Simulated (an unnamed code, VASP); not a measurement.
## Two plane-wave programs on Mg2B3

```xyz
5
Lattice="1.5265 0.8813 7.0451 -1.5265 0.8813 7.0451 0.0000 -1.7626 7.0451" Properties=species:S:1:pos:R:3 pbc="T T T"
Mg    0.0000    0.0000    8.7644
Mg    0.0000    0.0000   12.3710
B     0.0000    0.0000    0.0000
B     0.0000    0.0000    3.5090
B     0.0000    0.0000   17.6264
```

Change from the starting cell: species swapped into the Bi2Se3 type (R-3m, No. 166).

Alike in both runs: functional PBE; k mesh 12 × 12 × 12; occupations gaussian, width 0.1 eV; no spin polarisation.

The unnamed code relaxed the structure, and its values are those at the end. VASP's run is a single point on that final structure, the one shown.

```csv
,VASP,unnamed code
version,VASP 6.6.1,unnamed code
potentials or method,"VASP PAW PBE potentials, release 64 (Mg, B)","scalar-relativistic, plane waves, PAW"
plane-wave cutoff (eV),520,420
valence electrons in the cell,13,29
```

```tsv
	VASP	unnamed code	unnamed code less VASP
gap on the k mesh at the Fermi level (eV)	none	none	-
pressure (GPa)	-0.2	0.0	+0.21
rms of the force components (eV/Å)	0.004	0.002	-0.0014
```

A gap of «none» marks a metal or a gap that the smearing closes. The functional is the same, so the differences come from potentials, cutoffs and numerics. VASP's potentials hold 13 valence electrons a cell and the unnamed code's 29, so a difference there can come from the potentials and not from the codes.

Run times:

- unnamed code: 39 s of wall time on 1 thread of an Arm Neoverse V2, started by `dft run input.yaml --threads 1 --pin off --max-ram 2560MiB --backend cpu --events-out ev --progress --plain --runs-dir out`.

Each run was timed once on a host shared with other jobs, which can slow it. The unnamed code's time covers its whole relaxation, of 5 steps. The unnamed code was a development build.
